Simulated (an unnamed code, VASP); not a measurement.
## Ta2N: VASP beside the unnamed code

INCAR

```
SYSTEM = Ta2N
  PREC = Accurate
  ENCUT = 520
  EDIFF = 1E-7
  ISMEAR = 0
  SIGMA = 0.1
  LREAL = .False.
  LASPH = .True.
  NELM = 60
  ALGO = Normal
  ISIF = 2
  LWAVE = .False.
  LCHARG = .True.
  GGA = PE
  LELF = .True.
  LVHAR = .True.
  NBANDS = 20
```

KPOINTS

```
regular mesh
0
Gamma
  15 15 10
  0 0 0
```

File POSCAR:

```
Ta2N
1.0
    3.1005657031      0.0000000000      0.0000000000
   -1.5502828515      2.6851686649      0.0000000000
    0.0000000000      0.0000000000      5.1427955880
Ta N
2 1
Direct
    0.6666666700      0.3333333300      0.7603787519
    0.3333333300      0.6666666700      0.2396212481
    0.0000000000      0.0000000000      0.0000000000
```

Input for the unnamed code:

```yaml
crystal:
  lattice:
    - [3.1005657031, 0.0, 0.0]
    - [-1.5502828515, 2.6851686649, 0.0]
    - [0.0, 0.0, 5.142795588]
  atoms:
    - { symbol: Ta, position: [0.66666667, 0.33333333, 0.7603787519] }
    - { symbol: Ta, position: [0.33333333, 0.66666667, 0.2396212481] }
    - { symbol: "N", position: [0.0, 0.0, 0.0] }
basis:
  ecutwfc: 420
kpoints:
  mp_grid: { grid: [15, 15, 10] }
hamiltonian:
  xc: pbe
scf:
  occupations: { method: gaussian, width: 0.1 }
output:
  forces: true
  stress: true
  eigenvalues: true
  write_density: true
  write_potential: true
  elf: true
  volumetric_format: npy
```

Alike in both runs: task single point; functional PBE; k mesh 15 × 15 × 10; occupations gaussian, width 0.1 eV; no spin polarisation.

|  | VASP | unnamed code |
| --- | --- | --- |
| version | VASP 6.6.1 | unnamed code |
| potentials or method | VASP PAW PBE potentials, release 64 (Ta_pv, N) | scalar-relativistic, plane waves, PAW |
| plane-wave cutoff (eV) | 520 | 420 |
| valence electrons in the cell | 27 | 31 |

|  | VASP | unnamed code | unnamed code less VASP |
| --- | --- | --- | --- |
| gap on the k mesh at the Fermi level (eV) | none | none | - |
| pressure (GPa) | -7.4 | -7.8 | -0.39 |
| traceless stress, the component that is largest in VASP (GPa) | -9.42 | -9.40 | +0.022 |
| rms of the force components (eV/Å) | 0.664 | 0.646 | -0.0178 |

Atom by atom the forces differ by 0.018 eV/Å (rms over components). A gap of «none» marks a metal or a gap that the smearing closes. VASP's potentials hold 27 valence electrons a cell and the unnamed code's 31, so a difference there can come from the potentials and not from the codes.

Spin-orbit coupling is off throughout.

How long it took:

|  | VASP | unnamed code |
| --- | --- | --- |
| wall time | not given | 31 s |
| run on | 1 core | 1 thread |
| processor | Intel Xeon Platinum 8259CL (Skylake/Cascade Lake) | not recorded |
| launch command | `mpirun -np 1 vasp_std > vasp.out` | `dft run input.yaml --threads 1 --pin off --max-ram 1331MiB --backend cpu --events-out ev --progress --plain --runs-dir out` |

Each run was timed once on a shared host, so it is rough. A time includes anything else that the run computed. The unnamed code was a development build.
